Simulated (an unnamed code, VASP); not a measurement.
# Two plane-wave programs on Ge3B2C3

```
Ge B C
1.0
     4.26536   -2.44788    0.00050
     4.26536    2.44788    0.00050
    -2.58136    0.00000    5.34600
Ge B C
3 2 3
Direct
  0.87286 0.77320 0.96017
  0.73301 0.26699 0.50000
  0.22680 0.12714 0.03983
  0.39999 0.93291 0.49992
  0.06709 0.60001 0.50008
  0.11319 0.88681 0.50000
  0.75253 0.66389 0.56050
  0.33611 0.24747 0.43950
```

Change from the starting cell: species swapped into the V2O3F3 type (P1, No. 1).

Alike in both runs: functional PBE; k mesh 8 × 8 × 6; occupations gaussian, width 0.1 eV; no spin polarisation.

The unnamed code relaxed the structure, and its values are those at the end. VASP's run is a single point on that final structure, the one shown.

|  | VASP | unnamed code |
| --- | --- | --- |
| version | VASP 6.6.1 | unnamed code |
| potentials or method | VASP PAW PBE potentials, release 64 (Ge_d, B, C) | scalar-relativistic, plane waves, PAW |
| plane-wave cutoff (eV) | 520 | 420 |
| valence electrons in the cell | 60 | 60 |

The unnamed code gave:

| Quantity | Value |
| --- | --- |
| gap on the k mesh at the Fermi level (eV) | none |
| pressure (GPa) | 0.0 |
| rms of the force components (eV/Å) | 0.003 |

Q: Estimate VASP's values.

A: gap on the k mesh at the Fermi level (eV): none; pressure (GPa): 0.0; rms of the force components (eV/Å): 0.014.

A gap of «none» marks a metal or a gap that the smearing closes. With one functional, cell and mesh, what is left measures potentials, basis and numerics.

Run times:

|  | unnamed code | VASP |
| --- | --- | --- |
| wall time | 166 s | not given |
| run on | 1 thread | 1 core |
| processor | Intel Xeon Platinum 8488C (Sapphire Rapids) | AMD EPYC 9R45 (Zen 5) |
| launch command | `dft run input.yaml --threads 1 --pin off --max-ram 2560MiB --backend cpu --events-out ev --progress --plain --runs-dir out` | `mpirun -np 1 vasp_std > vasp.out` |

Each time is that of a single run on a shared host, so it is rough. The unnamed code's time covers its whole relaxation, of 5 steps. The unnamed code was a development build.
